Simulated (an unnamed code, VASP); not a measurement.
## One calculation of BaCa2P2, two programs

```xyz
5
Lattice="4.8026 0.0000 0.0000 -2.4013 4.1592 0.0000 0.0000 0.0000 6.5716" Properties=species:S:1:pos:R:3 pbc="T T T"
Ba    0.0000    0.0000    0.0000
Ca    0.0000    2.7728    3.7747
Ca    2.4013    1.3864    2.7969
P     0.0000    2.7728    5.0358
P     2.4013    1.3864    1.5358
```

Alike in both runs: task single point; functional PBE; k mesh 6 × 6 × 4; occupations gaussian, width 0.1 eV; no spin polarisation.

|  | VASP | unnamed code |
| --- | --- | --- |
| version | VASP 6.6.1 | unnamed code |
| potentials or method | VASP PAW PBE potentials, release 64 (Ba_sv, Ca_sv, P) | scalar-relativistic, plane waves, PAW |
| plane-wave cutoff (eV) | 520 | 420 |
| valence electrons in the cell | 40 | 40 |

|  | VASP | unnamed code | unnamed code less VASP |
| --- | --- | --- | --- |
| gap on the k mesh at the Fermi level (eV) | none | none | - |
| rms of the force components (eV/Å) | 39.587 | 54.886 | +15.2986 |

Atom by atom the forces differ by 15.299 eV/Å (rms over components). A gap of «none» marks a metal or a gap that the smearing closes.

Spin-orbit coupling is off throughout.

Time and hardware:

|  | VASP | unnamed code |
| --- | --- | --- |
| wall time | not given | 32 s |
| run on | 1 core | 1 thread |
| processor | Intel Xeon 6975P-C (Granite Rapids) | Arm Neoverse V1 |
| launch command | `mpirun -np 1 vasp_std > vasp.out` | `dft run input.yaml --threads 1 --pin off --max-ram 2560MiB --backend cpu --events-out ev --progress --plain --runs-dir out` |

Each run was timed once on a shared host, so it is rough. A run may also have computed things that aren't shown. The unnamed code was a development build. These times show the scale of the cost.
